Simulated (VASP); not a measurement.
# Si (Ibca) in VASP: a series of runs

Si is run at these levels: PBEsol; tasks: single point.

Everything below comes from runs of VASP 6.6.1. Logs are shortened: lines on timing, memory, paths and dates and some standing lists are left out, and cuts for length are marked.

## Step 1: The cell of the first run

Symmetry: Ibca, No. 73, orthorhombic system. The conventional cell has a = 6.155 Å, b = 6.779 Å, c = 6.779 Å, α = 90.00°, β = 90.00°, γ = 90.00°. Si (site symmetry 1) has 4 Si at 2.29 to 2.44 Å within 3.0 Å.

## Step 2: Single point, PBEsol (17.68 Å³/atom)

The input, INCAR:

```
PREC = Accurate
ENCUT = 520
EDIFF = 1E-6
ISMEAR = 0
SIGMA = 0.15
LREAL = F
LASPH = T
NELM = 60
ALGO = Normal
ISIF = 2
LWAVE = F
LCHARG = F
GGA = PS
NBANDS = 26
```

The input, KPOINTS:

```
regular mesh
0
Gamma
  10 10 10
```

The input, POSCAR:

```
Si
1.0
   -3.3894228964      3.3894228964      3.0775959900
    3.3894228964     -3.3894228964      3.0775959900
    3.3894228964      3.3894228964     -3.0775959900
Si
8
Direct
    0.2047947401      0.2047947401      0.2047947401
    0.5000000000      0.0000000000      0.2952052599
    0.2952052599      0.5000000000      0.0000000000
    0.0000000000      0.2952052599      0.5000000000
    0.7952052599      0.7952052599      0.7952052599
    0.5000000000      0.0000000000      0.7047947401
    0.7047947401      0.5000000000      0.0000000000
    0.0000000000      0.7047947401      0.5000000000
```

Potentials or basis: VASP PAW PBE potentials, release 64 (Si).

Run with:

```sh
cat potpaw_PBE.64/Si/POTCAR > POTCAR
mpirun -np 1 vasp_std > vasp.out
```

OUTCAR:

```text
PREC = Accurate
   ENCUT = 520
   EDIFF = 1E-6
   ISMEAR = 0
   LREAL = F
   LASPH = T
   NELM = 60
   ISIF = 2
   GGA = PS

 ion  position               nearest neighbor table
   1  0.205  0.205  0.205-   3 2.29   5 2.33   4 2.37   2 2.44
   2  0.500  0.000  0.295-   4 2.29   6 2.33   3 2.37   1 2.44
   3  0.295  0.500  0.000-   1 2.29   7 2.33   2 2.37   4 2.44
   4  0.000  0.295  0.500-   2 2.29   8 2.33   1 2.37   3 2.44
   5  0.795  0.795  0.795-   7 2.29   1 2.33   8 2.37   6 2.44
   6  0.500  0.000  0.705-   8 2.29   2 2.33   7 2.37   5 2.44
   7  0.705  0.500  0.000-   5 2.29   3 2.33   6 2.37   8 2.44
   8  0.000  0.705  0.500-   6 2.29   4 2.33   5 2.37   7 2.44

  LATTYP: Found a body centered tetragonal cell.
 ALAT       =     6.7788457928
 C/A-ratio  =     0.9080000000

  Lattice vectors:

 A1 = (  -3.3894228964,   3.3894228964,   3.0775959900)
 A2 = (   3.3894228964,  -3.3894228964,   3.0775959900)
 A3 = (   3.3894228964,   3.3894228964,  -3.0775959900)

Analysis of symmetry for initial positions (statically):
=====================================================================
 Subroutine PRICEL returns:
 Original cell was already a primitive cell.

 Routine SETGRP: Setting up the symmetry group for a
 body centered tetragonal supercell.

 Subroutine GETGRP returns: Found  8 space group operations
 (whereof  2 operations were pure point group operations)
 out of a pool of 16 trial point group operations.

The static configuration has the point symmetry S_2 .
 The point group associated with its full space group is D_2h.

Analysis of symmetry for dynamics (positions and initial velocities):
=====================================================================
 Subroutine PRICEL returns:
 Original cell was already a primitive cell.

 Routine SETGRP: Setting up the symmetry group for a
 body centered tetragonal supercell.

 Subroutine GETGRP returns: Found  8 space group operations
 (whereof  2 operations were pure point group operations)
 out of a pool of 16 trial point group operations.

The dynamic configuration has the point symmetry S_2 .
 The point group associated with its full space group is D_2h.

 Subroutine INISYM returns: Found  8 space group operations
 (whereof  2 operations are pure point group operations),
 and found     1 'primitive' translations

----------------------------------------------------------------------------------------

                                     Primitive cell

  volume of cell :     141.4240

  direct lattice vectors                    reciprocal lattice vectors
    -3.389422896  3.389422896  3.077595990     0.000000000  0.147517738  0.162464470
     3.389422896 -3.389422896  3.077595990     0.147517738  0.000000000  0.162464470
     3.389422896  3.389422896 -3.077595990     0.147517738  0.147517738  0.000000000

  length of vectors
     5.696312160  5.696312160  5.696312160     0.219445180  0.219445180  0.208621586

  position of ions in fractional coordinates (direct lattice)
     0.204794740  0.204794740  0.204794740
     0.500000000  0.000000000  0.295205260
     0.295205260  0.500000000  0.000000000
     0.000000000  0.295205260  0.500000000
     0.795205260  0.795205260  0.795205260
     0.500000000  0.000000000  0.704794740
     0.704794740  0.500000000  0.000000000
     0.000000000  0.704794740  0.500000000

  ion indices of the primitive-cell ions
   primitive index   ion index
                 1           1
                 2           2
                 3           3
                 4           4
                 5           5
                 6           6
                 7           7
                 8           8

----------------------------------------------------------------------------------------

 KPOINTS: regular mesh

Automatic generation of k-mesh.
 Grid dimensions read from file:
 generate k-points for:   10   10   10

 Generating k-lattice:

  Cartesian coordinates                     Fractional coordinates (reciprocal lattice)
     0.000000000  0.014751774  0.016246447     0.100000000 -0.000000000  0.000000000
     0.014751774  0.000000000  0.016246447    -0.000000000  0.100000000  0.000000000
     0.014751774  0.014751774  0.000000000     0.000000000  0.000000000  0.100000000

  Length of vectors
     0.021944518  0.021944518  0.020862159

  Shift w.r.t. Gamma in fractional coordinates (k-lattice)
     0.000000000  0.000000000  0.000000000

 Subroutine IBZKPT returns following result:
 ===========================================

 Found    171 irreducible k-points:

 Following reciprocal coordinates:
            Coordinates               Weight
  0.000000  0.000000  0.000000      1.000000
  0.100000  0.000000 -0.000000      4.000000
  0.100000  0.000000 -0.100000      4.000000
  0.200000  0.000000 -0.000000      4.000000
  0.200000  0.000000 -0.200000      4.000000
  0.300000  0.000000  0.000000      4.000000
[... 16 lines left out ...]
 -0.300000  0.100000 -0.000000      8.000000
 -0.200000  0.000000  0.300000      8.000000
 [... further k-points ...]
   k-points           NKPTS =    171   k-points in BZ     NKDIM =    171   number of bands    NBANDS=     26
   number of dos      NEDOS =    301   number of ions     NIONS =      8
   total plane-waves  NPLWV =  74088
   dimension x,y,z NGX =    42 NGY =   42 NGZ =   42
   dimension x,y,z NGXF=    84 NGYF=   84 NGZF=   84
   ions per type =               8
   NGX,Y,Z   is equivalent  to a cutoff of  12.26, 12.26, 12.26 a.u.
   NGXF,Y,Z  is equivalent  to a cutoff of  24.52, 24.52, 24.52 a.u.
 SYSTEM =  unknown system
   PREC   = accura    normal or accurate (medium, high low for compatibility)
   ISTART =      0    job   : 0-new  1-cont  2-samecut
   ICHARG =      2    charge: 1-file 2-atom 10-const
   ISPIN  =      1    spin polarized calculation?
   LNONCOLLINEAR =      F non collinear calculations
   LSORBIT =      F    spin-orbit coupling
   LASPH  =      T    aspherical Exc in radial PAW
   ENCUT  =  520.0 eV  38.22 Ry    6.18 a.u.  10.59 10.59 10.59*2*pi/ulx,y,z
   NELM   =     60;   NELMIN=  2; NELMDL= -5     # of ELM steps
   EDIFF  = 0.1E-05   stopping-criterion for ELM
   LREAL  =      F    real-space projection
   EDIFFG = 0.1E-04   stopping-criterion for IOM
   NSW    =      0    number of steps for IOM
   IBRION =     -1    ionic relax: 0-MD 1-quasi-New 2-CG
   NFREE  =      0    steps in history (QN), initial steepest desc. (CG)
   ISIF   =      2    stress and relaxation
   ISYM   =      2    0-nonsym 1-usesym 2-fastsym
   POTIM  = 0.5000    time-step for ionic-motion
   TEBEG  =    0.0;   TEEND  =   0.0 temperature during run
   PSTRESS=    0.0 pullay stress
   NELECT =      32.0000    total number of electrons
   NUPDOWN=      -1.0000    fix difference up-down
   EMIN   =  10.00;   EMAX   =-10.00  energy-range for DOS
   EFERMI =   0.00;   METHOD = LEGACY
   ISMEAR =     0;   SIGMA  =   0.15  broadening in eV -4-tet -1-fermi 0-gaus
   EFERMI_NEDOS =   21; number of points for ismear=-14 and -15
   IALGO  =     38    algorithm
   IMIX   =      4    mixing-type and parameters
     AMIX     =   0.40;   BMIX     =  1.00
     AMIX_MAG =   1.60;   BMIX_MAG =  1.00
  volume/ion in A,a.u.               =      17.68       119.30
  Fermi-wavevector in a.u.,A,eV,Ry     =   0.997586  1.885165 13.540223  0.995178
  Thomas-Fermi vector in A             =   2.129752
   LORBIT       =      0    0 simple, 1 ext, 2 COOP (PROOUT), +10 PAW based schemes
   GGA     = PS    functional components
   LHFCALC =     F    Hartree Fock is set to
   AEXX    =    0.0000 exact exchange contribution
   IVDW    =     0    specifies the selected vdW correction
   LEPSILON=     F    determine dielectric tensor
   LRPA    =     F    only Hartree local field effects (RPA)
 non-spin polarized calculation
 Gauss-broadening in eV      SIGMA  =   0.15
  energy-cutoff  :      520.00
  volume of cell :      141.42
 maximum number of plane-waves:      3843
   NGX = 21   NGY = 21   NGZ = 21

 number of electron      31.9999997 magnetization

 Free energy of the ion-electron system (eV)
  ---------------------------------------------------
  ext. energy  EPLUGINS =         0.00000000
  ---------------------------------------------------
  free energy    TOTEN  =       -44.61416608 eV

  energy without entropy =      -44.59888814  energy(sigma->0) =      -44.60652711

 E-fermi :   7.3638     XC(G=0): -10.2094

 val. band max:        7.3624928393   @ k =   0.1000  -0.1000   0.2000
 cond. band min:       7.3706234426   @ k =   0.0000   0.0000   0.0000
 fundamental gap:      0.0081306033
 Fermi energy:         7.3637983911

 k-point     1 :       0.0000    0.0000    0.0000
  band No.  band energies     occupation
      1      -5.5353      2.00000
      2      -1.1244      2.00000
      3      -0.9997      2.00000
      4      -0.4327      2.00000
      5      -0.2039      2.00000
      6       0.7260      2.00000
[... 18 lines left out ...]
     25      12.9129      0.00000
     26      12.9340      0.00000

 k-point     2 :       0.1000    0.0000   -0.0000
  band No.  band energies     occupation
      1      -5.4696      2.00000
      2      -1.2418      2.00000
      3      -1.1506      2.00000
      4      -0.7846      2.00000
      5      -0.2079      2.00000
      6       0.8592      2.00000
[... 18 lines left out ...]
     25      12.7722      0.00000
     26      12.9204      0.00000

 k-point     3 :       0.1000    0.0000   -0.1000
  band No.  band energies     occupation
      1      -5.4695      2.00000
      2      -1.3758      2.00000
      3      -1.0024      2.00000
      4      -0.6888      2.00000
      5      -0.3099      2.00000
      6       0.6324      2.00000
[... 572 lines left out ...]
 k-point    23 :      -0.3000    0.1000   -0.0000
  band No.  band energies     occupation
      1      -5.0987      2.00000
      2      -2.0139      2.00000
      3      -1.9498      2.00000
      4      -1.2961      2.00000
      5      -0.1366      2.00000
      6       0.7673      2.00000
[... 18 lines left out ...]
     25      12.0647      0.00000
     26      12.4506      0.00000

 k-point    24 :      -0.2000    0.0000    0.3000
  band No.  band energies     occupation
      1      -5.0980      2.00000
      2      -2.0845      2.00000
      3      -1.9386      2.00000
      4      -1.1905      2.00000
      5       0.0426      2.00000
      6       0.3022      2.00000
[... 18 lines left out ...]
     25      12.3885      0.00000
     26      12.5142      0.00000

 [... further k-points ...]

------------------------ aborting loop because EDIFF is reached ----------------------------------------

  FORCE on cell =-STRESS in cart. coord.  units (eV):
  Direction    XX          YY          ZZ          XY          YZ          ZX
  --------------------------------------------------------------------------------------
  -------------------------------------------------------------------------------------
  Total       -2.2244261     -1.6330692      9.5468426      0.0000000      0.0000000      0.0000000
  in kB      -25.2002851    -18.5008653    108.1551556      0.0000000      0.0000000      0.0000000
  external PRESSURE =      21.4846684 kB  Pullay stress =       0.0000000 kB

 VOLUME and BASIS-vectors are now :
 -----------------------------------------------------------------------------
  energy-cutoff  :      520.00
  volume of cell :      141.42
      direct lattice vectors                 reciprocal lattice vectors
    -3.389422896  3.389422896  3.077595990     0.000000000  0.147517738  0.162464470
     3.389422896 -3.389422896  3.077595990     0.147517738  0.000000000  0.162464470
     3.389422896  3.389422896 -3.077595990     0.147517738  0.147517738  0.000000000

 POSITION                                       TOTAL-FORCE (eV/Angst)
 -----------------------------------------------------------------------------------
      0.69414      0.69414      0.63028        -0.096732      0.633371     -0.346536
     -0.69414      2.69529      0.63028         0.096732     -0.633371     -0.346536
      0.69414     -0.69414      2.44732        -0.096732     -0.633371      0.346536
      2.69529      0.69414     -0.63028         0.096732      0.633371      0.346536
      2.69529      2.69529      2.44732         0.096732     -0.633371      0.346536
      0.69414      4.08356     -0.63028        -0.096732      0.633371      0.346536
     -0.69414      0.69414      3.70787         0.096732      0.633371     -0.346536
      4.08356     -0.69414      0.63028        -0.096732     -0.633371     -0.346536
 -----------------------------------------------------------------------------------
    total drift:                                0.000000     -0.000000      0.000000

  FREE ENERGIE OF THE ION-ELECTRON SYSTEM (eV)
  ---------------------------------------------------
  free  energy   TOTEN  =       -44.6141660795 eV

  energy  without entropy=      -44.5988881359  energy(sigma->0) =      -44.60652711
```

It took 8.8 min on 1 thread of Intel Xeon Platinum 8175M at 2.50GHz (Skylake/Cascade Lake), shared host; peak memory 0.54 GiB.

Results:

```yaml
Free_energy: -44.6142 eV
Pressure: 2.1 GPa
Largest_force: 0.728 eV/Å
Band_gap_on_the_k_mesh: zero (bands 16 and 17 overlap by 0.42 eV)
```

Forces on the atoms (eV/Å):
```
Si  -0.097  0.633 -0.347
Si   0.097 -0.633 -0.347
Si  -0.097 -0.633  0.347
Si   0.097  0.633  0.347
Si   0.097 -0.633  0.347
Si  -0.097  0.633  0.347
Si   0.097  0.633 -0.347
Si  -0.097 -0.633 -0.347
```

Levels at points of the mesh, in eV from the Fermi level:
```tsv
k point	band 14	band 15	band 16	band 17	band 18	band 19
(0.00, 0.00, 0.00)	-1.83	-1.78	0.01	1.00	1.11	3.21
(0.50, 0.00, 0.00)	-1.93	-1.64	-1.64	0.78	0.78	1.85
(0.50, 0.00, 0.50)	-1.81	-1.15	-1.15	0.03	0.03	2.05
(0.50, 0.50, 0.00)	-2.19	-1.09	-1.09	0.30	0.30	1.78
(0.50, 0.50, 0.50)	-0.59	-0.11	0.16	0.69	2.13	2.56
```

Caveat: the stress differs along the axes, from -3 to 11 GPa; semilocal functionals underestimate gaps, and a narrow one can read as zero; the PAW data sets were made with another functional, which shifts forces and pressure a little.

## Step 3: Single point, PBEsol (17.68 Å³/atom)

The input, INCAR:

```
PREC = Accurate ; ENCUT = 520
EDIFF = 1E-6 ; ISMEAR = 0
SIGMA = 0.15 ; LREAL = False
LASPH = True ; NELM = 60
ALGO = Normal ; ISIF = 2
LWAVE = False ; LCHARG = True
GGA = PS ; LELF = True
LVHAR = True ; NBANDS = 26
```

The input, KPOINTS:

```
Automatic mesh
0
Gamma
  10 10 10
```

Changes to POSCAR since step 2:

```diff
@@ -2,5 +2,5 @@
 1.0
-   -3.3894228964      3.3894228964      3.0775959900
-    3.3894228964     -3.3894228964      3.0775959900
-    3.3894228964      3.3894228964     -3.0775959900
+   -3.2297880384      3.2297880384      3.3893395675
+    3.2297880384     -3.2297880384      3.3893395675
+    3.2297880384      3.2297880384     -3.3893395675
 Si
```

Potentials or basis: VASP PAW PBE potentials, release 64 (Si).

Run with:

```sh
cat potpaw_PBE.64/Si/POTCAR > POTCAR
mpirun -np 1 vasp_std > vasp.out
```

Run time: 9.2 min. Hardware: 1 thread of Intel Xeon Platinum 8175M at 2.50GHz (Skylake/Cascade Lake), shared host; peak memory 0.54 GiB.

The run converged. Its results:

```
Free energy            : -44.9027 eV
Pressure               : 2.0 GPa
Largest force          : 0.356 eV/Å
Band gap on the k mesh : zero (bands 16 and 17 overlap by 0.32 eV)
```

Forces on the atoms (eV/Å):
```
Si   0.167 -0.234  0.209
Si  -0.167  0.234  0.209
Si   0.167  0.234 -0.209
Si  -0.167 -0.234 -0.209
Si  -0.167  0.234 -0.209
Si   0.167 -0.234 -0.209
Si  -0.167 -0.234  0.209
Si   0.167  0.234  0.209
```

Stress tensor (GPa, compression positive):
```
 4.40  0.00  0.00
 0.00  4.52  0.00
 0.00  0.00 -3.01
```

Levels at points of the mesh, in eV from the Fermi level:
| k point | band 13 | band 14 | band 15 | band 16 | band 17 | band 18 | band 19 | band 20 |
| --- | --- | --- | --- | --- | --- | --- | --- | --- |
| (0.00, 0.00, 0.00) | -4.12 | -1.80 | -1.28 | -0.57 | 1.07 | 2.05 | 2.13 | 3.55 |
| (0.50, 0.00, 0.00) | -2.05 | -2.05 | -1.08 | -1.08 | 0.14 | 0.14 | 2.12 | 2.12 |
| (0.00, 0.50, 0.00) | -2.14 | -2.14 | -1.38 | -1.38 | 0.56 | 0.56 | 2.02 | 2.02 |
| (0.50, 0.50, 0.00) | -2.08 | -2.08 | -1.43 | -1.43 | 0.40 | 0.40 | 1.88 | 1.88 |
| (0.50, 0.50, 0.50) | -2.62 | -0.62 | 0.05 | 0.26 | 0.54 | 2.55 | 2.58 | 2.76 |

Caveat: the stress differs along the axes, from -3 to 5 GPa; semilocal functionals underestimate gaps, and a narrow one can read as zero; the PAW data sets were made with another functional, which shifts forces and pressure a little.

(Part 1 of 2 ends here.)

The gap in the log of VASP goes by the Fermi energy; the results here count the filled bands.